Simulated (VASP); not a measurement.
Runs of VASP 6.6.1 on C. The structure is that of space group Fd-3m (No. 227), or close to it. The cells are those of the table. 

```csv
task,cell,k mesh,gap on the mesh (eV),pressure (GPa)
relaxation of cell and atoms,"relaxed to 4 GPa from a = 2.518 Å, angles 60.0°, 2 atoms",18 × 18 × 18,4.16,4.0
relaxation of cell and atoms,"relaxed to 6 GPa from a = 2.518 Å, angles 60.0°, 2 atoms",18 × 18 × 18,4.17,6.0
relaxation of cell and atoms,"relaxed to 0.96 GPa from a = 2.521 Å, angles 60.0°, 2 atoms",18 × 18 × 18,(a),1.0
relaxation of cell and atoms,"relaxed to 2.4 GPa from a = 2.518 Å, angles 60.0°, 2 atoms",18 × 18 × 18,4.15,2.4
single point,"a = 2.518 Å, angles 60.0°, 2 atoms",12 × 12 × 12,4.16,4.0
```

Alike in all rows: level PBE; potentials or basis VASP PAW PBE potentials, release 64 (C); no spin polarisation; cutoff (eV) 600; smearing gaussian 0.02 eV.

**Question.** Estimate the missing entries.

**Answer.** (a) 4.14.

Caveats: the cell is relaxed towards a set pressure, so the run minimises the enthalpy, not the energy (at least some runs); the relaxation stopped at its first step, so nothing moved (at least some runs); the cell stands under pressure (at least some runs).

A k mesh can miss the band edges.

Wall-clock times with 2 atoms in the input: PBE single point, 7.2 s; PBE cell relaxation (4 runs), 17 to 64 s each. They ran on one MPI rank of Intel Xeon (Emerald Rapids) or Intel Xeon 8481C. Launch command: `mpirun -np 1 vasp_std > vasp.out`. This isn't a like-for-like benchmark. The hosts were shared with other jobs, which can slow a run.
